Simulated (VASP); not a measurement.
**WSe4: single point with PBE**

Crystal: WSe4.

```
W Se
1.0
     5.38085    0.00000    0.00000
     0.00000    5.38085    0.00000
     0.00000    0.00000    5.38085
W Se
1 4
Direct
  0.50000 0.50000 0.50000
  0.00000 0.00000 0.00000
  0.00000 0.50000 0.50000
  0.50000 0.00000 0.50000
  0.50000 0.50000 0.00000
```

The cell was generated, and may not be a known phase.

| Item | Value |
| --- | --- |
| Program | VASP 6.6.1 |
| Task | single point |
| Functional | PBE |
| Potentials or basis | VASP PAW PBE potentials, release 64 (W_sv, Se) |
| Cutoff | 500 eV |
| k mesh | 4 × 4 × 4 |
| Occupations | gaussian, width 0.1 eV |
| Spin | no spin polarisation |

```json
{
  "Pressure": "-12.4 GPa",
  "Band gap on the k mesh": "zero (bands 19 and 20 overlap by 1.25 eV)"
}
```

Levels at points of the mesh, in eV from the Fermi level:
```csv
k point,band 17,band 18,band 19,band 20,band 21,band 22
"(0.00, 0.00, 0.00)",-0.88,-0.85,-0.85,-0.85,0.26,0.26
"(0.50, 0.00, 0.00)",-0.69,-0.69,-0.64,-0.26,-0.26,0.26
"(0.50, 0.50, 0.00)",-0.56,0.07,0.39,0.39,0.50,1.02
"(0.50, 0.50, 0.50)",-0.23,0.09,0.09,0.09,1.73,1.73
```

Run time: 62 s on 1 thread of Intel Xeon 8481C, with other jobs on the host, peak memory 0.25 GiB.

Caveat: the cell stands under tension; spin-orbit coupling is left out, which moves the levels of the heavy elements.
